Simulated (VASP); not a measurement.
# ErO3H3 (Er(OH)3) in VASP: single point with PBE

Aim: the single point of ErO3H3 (Er(OH)3) with PBE.

All numbers are computed with VASP 6.6.1; they aren't measurements. Logs are shortened: lines on timing, memory, paths and dates and some standing lists are left out, and cuts for length are marked.

**1. The cell of the first run**

The cell holds a molecule in a box, 7 atoms: a = 13.500 Å, b = 14.190 Å, c = 9.040 Å, α = 90.00°, β = 90.00°, γ = 90.00°.

**2. Single point, PBE, collinear spin, ferromagnetic start**

File INCAR:

```
  ALGO = Normal
  EDIFF = 1E-6
  ENCUT = 520
  GGA = PE
  ISIF = 2
  ISMEAR = 0
  ISPIN = 2
  LASPH = True
  LCHARG = True
  LELF = True
  LMAXMIX = 6
  LORBIT = 11
  LREAL = False
  LVHAR = True
  LWAVE = False
  MAGMOM = 3 0 0 0 0 0 0
  NBANDS = 34
  NELM = 150
  PREC = Accurate
  SIGMA = 0.01
```

File KPOINTS:

```
k-points
0
Gamma
  1 1 1
```

File POSCAR:

```
ErH3O3
1.0
   13.5000000000      0.0000000000      0.0000000000
    0.0000000000     14.1900000000      0.0000000000
    0.0000000000      0.0000000000      9.0400000000
Er O H
1 3 3
Direct
    0.4443259300      0.5000211400      0.4977876100
    0.5948044400      0.5000204400      0.5003152700
    0.3690866700      0.6240028200      0.5003152700
    0.3690866700      0.3760394600      0.5003152700
    0.6663103700      0.5000204400      0.5025022100
    0.3333340700      0.6829175500      0.5025022100
    0.3333333300      0.3171247400      0.5025022100
```

Potentials or basis: VASP PAW PBE potentials, release 64 (Er, O, H).

The run is started by

```sh
$ cat potpaw_PBE.64/Er/POTCAR potpaw_PBE.64/O/POTCAR potpaw_PBE.64/H/POTCAR > POTCAR
$ mpirun -np 1 vasp_gam > vasp.out
```

OUTCAR:

```text
EDIFF = 1E-6
   ENCUT = 520
   GGA = PE
   ISIF = 2
   ISMEAR = 0
   ISPIN = 2
   LASPH = True
   LORBIT = 11
   LREAL = False
   NELM = 150
   PREC = Accurate

 ion  position               nearest neighbor table
   1  0.444  0.500  0.498-   2 2.03   3 2.03   4 2.03
   2  0.595  0.500  0.500-   5 0.97   1 2.03
   3  0.369  0.624  0.500-   6 0.97   1 2.03
   4  0.369  0.376  0.500-   7 0.97   1 2.03
   5  0.666  0.500  0.503-   2 0.97
   6  0.333  0.683  0.503-   3 0.97
   7  0.333  0.317  0.503-   4 0.97

  LATTYP: Found a simple orthorhombic cell.
 ALAT       =     9.0400000000
 B/A-ratio  =     1.4933628319
 C/A-ratio  =     1.5696902655

  Lattice vectors:

 A1 = (   0.0000000000,   0.0000000000,   9.0400000000)
 A2 = (  13.5000000000,   0.0000000000,   0.0000000000)
 A3 = (   0.0000000000,  14.1900000000,   0.0000000000)

Analysis of symmetry for initial positions (statically):
=====================================================================
 Subroutine PRICEL returns:
 Original cell was already a primitive cell.

 Routine SETGRP: Setting up the symmetry group for a
 simple orthorhombic supercell.

 Subroutine GETGRP returns: Found  2 space group operations
 (whereof  1 operations were pure point group operations)
 out of a pool of  8 trial point group operations.

The static configuration has the point symmetry C_1 .
 The point group associated with its full space group is C_1h.

Analysis of symmetry for dynamics (positions and initial velocities):
=====================================================================
 Subroutine PRICEL returns:
 Original cell was already a primitive cell.

 Routine SETGRP: Setting up the symmetry group for a
 simple orthorhombic supercell.

 Subroutine GETGRP returns: Found  2 space group operations
 (whereof  1 operations were pure point group operations)
 out of a pool of  8 trial point group operations.

The dynamic configuration has the point symmetry C_1 .
 The point group associated with its full space group is C_1h.

Analysis of structural, dynamic, and magnetic symmetry:
=====================================================================
 Subroutine PRICEL returns:
 Original cell was already a primitive cell.

 Routine SETGRP: Setting up the symmetry group for a
 simple orthorhombic supercell.

 Subroutine GETGRP returns: Found  2 space group operations
 (whereof  1 operations were pure point group operations)
 out of a pool of  8 trial point group operations.

The overall configuration has the point symmetry C_1 .
 The point group associated with its full space group is C_1h.

 Subroutine INISYM returns: Found  2 space group operations
 (whereof  1 operations are pure point group operations),
 and found     1 'primitive' translations

----------------------------------------------------------------------------------------

                                     Primitive cell

  volume of cell :    1731.7476

  direct lattice vectors                    reciprocal lattice vectors
    13.500000000  0.000000000  0.000000000     0.074074074  0.000000000  0.000000000
     0.000000000 14.190000000  0.000000000     0.000000000  0.070472163  0.000000000
     0.000000000  0.000000000  9.040000000     0.000000000  0.000000000  0.110619469

  length of vectors
    13.500000000 14.190000000  9.040000000     0.074074074  0.070472163  0.110619469

  position of ions in fractional coordinates (direct lattice)
     0.444325930  0.500021140  0.497787610
     0.594804440  0.500020440  0.500315270
     0.369086670  0.624002820  0.500315270
     0.369086670  0.376039460  0.500315270
     0.666310370  0.500020440  0.502502210
     0.333334070  0.682917550  0.502502210
     0.333333330  0.317124740  0.502502210

  ion indices of the primitive-cell ions
   primitive index   ion index
                 1           1
                 2           2
                 3           3
                 4           4
                 5           5
                 6           6
                 7           7

----------------------------------------------------------------------------------------

 KPOINTS: k-points

Automatic generation of k-mesh.
 Grid dimensions read from file:
 generate k-points for:    1    1    1

 Generating k-lattice:

  Cartesian coordinates                     Fractional coordinates (reciprocal lattice)
     0.074074074  0.000000000  0.000000000     1.000000000  0.000000000  0.000000000
     0.000000000  0.070472163  0.000000000     0.000000000  1.000000000  0.000000000
     0.000000000  0.000000000  0.110619469     0.000000000  0.000000000  1.000000000

  Length of vectors
     0.074074074  0.070472163  0.110619469

  Shift w.r.t. Gamma in fractional coordinates (k-lattice)
     0.000000000  0.000000000  0.000000000

 Subroutine IBZKPT returns following result:
 ===========================================

 Found      1 irreducible k-points:

 Following reciprocal coordinates:
            Coordinates               Weight
  0.000000  0.000000  0.000000      1.000000
   k-points           NKPTS =      1   k-points in BZ     NKDIM =      1   number of bands    NBANDS=     34
   number of dos      NEDOS =    301   number of ions     NIONS =      7
   total plane-waves  NPLWV = 756000
   dimension x,y,z NGX =   100 NGY =  108 NGZ =   70
   dimension x,y,z NGXF=   200 NGYF=  216 NGZF=  140
   ions per type =               1   3   3
   NGX,Y,Z   is equivalent  to a cutoff of  12.31, 12.65, 12.87 a.u.
   NGXF,Y,Z  is equivalent  to a cutoff of  24.63, 25.31, 25.75 a.u.
 SYSTEM =  unknown system
   PREC   = accura    normal or accurate (medium, high low for compatibility)
   ISTART =      0    job   : 0-new  1-cont  2-samecut
   ICHARG =      2    charge: 1-file 2-atom 10-const
   ISPIN  =      2    spin polarized calculation?
   LNONCOLLINEAR =      F non collinear calculations
   LSORBIT =      F    spin-orbit coupling
   LASPH  =      T    aspherical Exc in radial PAW
   ENCUT  =  520.0 eV  38.22 Ry    6.18 a.u.  25.10 26.38 16.81*2*pi/ulx,y,z
   NELM   =    150;   NELMIN=  2; NELMDL= -5     # of ELM steps
   EDIFF  = 0.1E-05   stopping-criterion for ELM
   LREAL  =      F    real-space projection
   EDIFFG = 0.1E-04   stopping-criterion for IOM
   NSW    =      0    number of steps for IOM
   IBRION =     -1    ionic relax: 0-MD 1-quasi-New 2-CG
   NFREE  =      0    steps in history (QN), initial steepest desc. (CG)
   ISIF   =      2    stress and relaxation
   ISYM   =      2    0-nonsym 1-usesym 2-fastsym
   POTIM  = 0.5000    time-step for ionic-motion
   TEBEG  =    0.0;   TEEND  =   0.0 temperature during run
   PSTRESS=    0.0 pullay stress
   NELECT =      43.0000    total number of electrons
   NUPDOWN=      -1.0000    fix difference up-down
   EMIN   =  10.00;   EMAX   =-10.00  energy-range for DOS
   EFERMI =   0.00;   METHOD = LEGACY
   ISMEAR =     0;   SIGMA  =   0.01  broadening in eV -4-tet -1-fermi 0-gaus
   EFERMI_NEDOS =   21; number of points for ismear=-14 and -15
   IALGO  =     38    algorithm
   IMIX   =      4    mixing-type and parameters
     AMIX     =   0.40;   BMIX     =  1.00
     AMIX_MAG =   1.60;   BMIX_MAG =  1.00
  volume/ion in A,a.u.               =     247.39      1669.49
  Fermi-wavevector in a.u.,A,eV,Ry     =   0.477606  0.902544  3.103586  0.228107
  Thomas-Fermi vector in A             =   1.473631
   LORBIT       =     11    0 simple, 1 ext, 2 COOP (PROOUT), +10 PAW based schemes
   GGA     = PE    functional components
   LHFCALC =     F    Hartree Fock is set to
   AEXX    =    0.0000 exact exchange contribution
   IVDW    =     0    specifies the selected vdW correction
   LEPSILON=     F    determine dielectric tensor
   LRPA    =     F    only Hartree local field effects (RPA)
 spin polarized calculation
 Gauss-broadening in eV      SIGMA  =   0.01
  energy-cutoff  :      520.00
  volume of cell :     1731.75
 maximum number of plane-waves:     23302
   NGX = 51   NGY = 53   NGZ = 33

 number of electron      43.0000012 magnetization       2.9999977

 Free energy of the ion-electron system (eV)
  ---------------------------------------------------
  ext. energy  EPLUGINS =         0.00000000
  ---------------------------------------------------
  free energy    TOTEN  =       -39.93550102 eV

  energy without entropy =      -39.93550102  energy(sigma->0) =      -39.93550102

 E-fermi :  -5.6395     XC(G=0):  -0.9170

 val. band max:       -5.6847479592   @ k =   0.0000   0.0000   0.0000
 cond. band min:      -4.5694617373   @ k =   0.0000   0.0000   0.0000
 fundamental gap:      1.1152862218
 Fermi energy:        -5.6395176972

 spin component 1

 k-point     1 :       0.0000    0.0000    0.0000
  band No.  band energies     occupation
      1     -54.0656      1.00000
      2     -28.2793      1.00000
      3     -28.2750      1.00000
      4     -28.1424      1.00000
      5     -22.9028      1.00000
      6     -22.4216      1.00000
[... 25 lines left out ...]
     32       0.7058      0.00000
     33       0.9875      0.00000
 Fermi energy:        -5.6395176972

 spin component 2

 k-point     1 :       0.0000    0.0000    0.0000
  band No.  band energies     occupation
      1     -52.7966      1.00000
      2     -27.4866      1.00000
      3     -27.4832      1.00000
      4     -27.2947      1.00000
      5     -22.8248      1.00000
      6     -22.2614      1.00000
[... 25 lines left out ...]
     32       0.8767      0.00000
     33       1.0096      0.00000
 [bands above 33 left out]

------------------------ aborting loop because EDIFF is reached ----------------------------------------

  FORCE on cell =-STRESS in cart. coord.  units (eV):
  Direction    XX          YY          ZZ          XY          YZ          ZX
  --------------------------------------------------------------------------------------
  -------------------------------------------------------------------------------------
  Total       -0.0107233      0.1755070     -0.1074796      0.0000000      0.0000000     -0.0161402
  in kB       -0.0099210      0.1623755     -0.0994379      0.0000000      0.0000000     -0.0149325
  external PRESSURE =       0.0176722 kB  Pullay stress =       0.0000000 kB

 VOLUME and BASIS-vectors are now :
 -----------------------------------------------------------------------------
  energy-cutoff  :      520.00
  volume of cell :     1731.75
      direct lattice vectors                 reciprocal lattice vectors
    13.500000000  0.000000000  0.000000000     0.074074074  0.000000000  0.000000000
     0.000000000 14.190000000  0.000000000     0.000000000  0.070472163  0.000000000
     0.000000000  0.000000000  9.040000000     0.000000000  0.000000000  0.110619469

 POSITION                                       TOTAL-FORCE (eV/Angst)
 -----------------------------------------------------------------------------------
      5.99840      7.09530      4.50000        -0.039645      0.000000     -0.042443
      8.02986      7.09529      4.52285         0.119757      0.000000      0.062644
      4.98267      8.85460      4.52285        -0.013252      0.181104      0.001990
      4.98267      5.33600      4.52285        -0.013252     -0.181104      0.001990
      8.99519      7.09529      4.54262        -0.049038      0.000000     -0.039272
      4.50001      9.69060      4.54262        -0.002285     -0.063933      0.007545
      4.50000      4.50000      4.54262        -0.002285      0.063933      0.007545
 -----------------------------------------------------------------------------------
    total drift:                               -0.001857      0.016377     -0.001759

  FREE ENERGIE OF THE ION-ELECTRON SYSTEM (eV)
  ---------------------------------------------------
  free  energy   TOTEN  =       -39.9355010173 eV

  energy  without entropy=      -39.9355010173  energy(sigma->0) =      -39.93550102

 total charge

# of ion       s       p       d       f       tot
--------------------------------------------------
    1        2.054   5.837   0.560  11.144  19.596
    2        1.556   3.560   0.000   0.000   5.116
    3        1.556   3.561   0.000   0.000   5.116
    4        1.556   3.561   0.000   0.000   5.116
    5        0.624   0.126   0.000   0.000   0.750
    6        0.624   0.126   0.000   0.000   0.750
    7        0.624   0.126   0.000   0.000   0.750
--------------------------------------------------
tot          8.593  16.897   0.560  11.144  37.194

 magnetization (x)

# of ion       s       p       d       f       tot
--------------------------------------------------
    1       -0.001  -0.022   0.020   2.814   2.811
    2        0.000   0.044   0.000   0.000   0.045
    3        0.000   0.041   0.000   0.000   0.041
    4        0.000   0.041   0.000   0.000   0.041
    5       -0.001   0.001   0.000   0.000  -0.000
    6       -0.001   0.001   0.000   0.000  -0.000
    7       -0.001   0.001   0.000   0.000  -0.000
--------------------------------------------------
tot         -0.003   0.107   0.020   2.814   2.937
```

Run time: 16 min. Hardware: 1 thread of Intel Xeon Platinum 8259CL at 2.50GHz (Skylake/Cascade Lake), shared host; peak memory 1.9 GiB.

Results:

```yaml
Free_energy: -39.9355 eV
Largest_force: 0.182 eV/Å
Gap_between_the_frontier_levels: 1.12 eV
Net_moment: 3.00 μB per cell
Site_moments: Er +2.81; O +0.04; H -0.00 μB
Valence_electrons_inside_the_program's_atomic_spheres: Er 19.60; O 5.12; H 0.75
```

Forces on the atoms (eV/Å):
```
Er  -0.040  0.000 -0.042
O    0.120  0.000  0.063
O   -0.013  0.181  0.002
O   -0.013 -0.181  0.002
H   -0.049  0.000 -0.039
H   -0.002 -0.064  0.008
H   -0.002  0.064  0.008
```

Caveat: the magnetic or orbital state may not be the lowest; spin-orbit coupling is left out, which moves the levels of the heavy elements; without U or exact exchange the f levels are misplaced, which can close gaps and shift moments and volumes. The state reached can hang on the start; a lower one may exist.
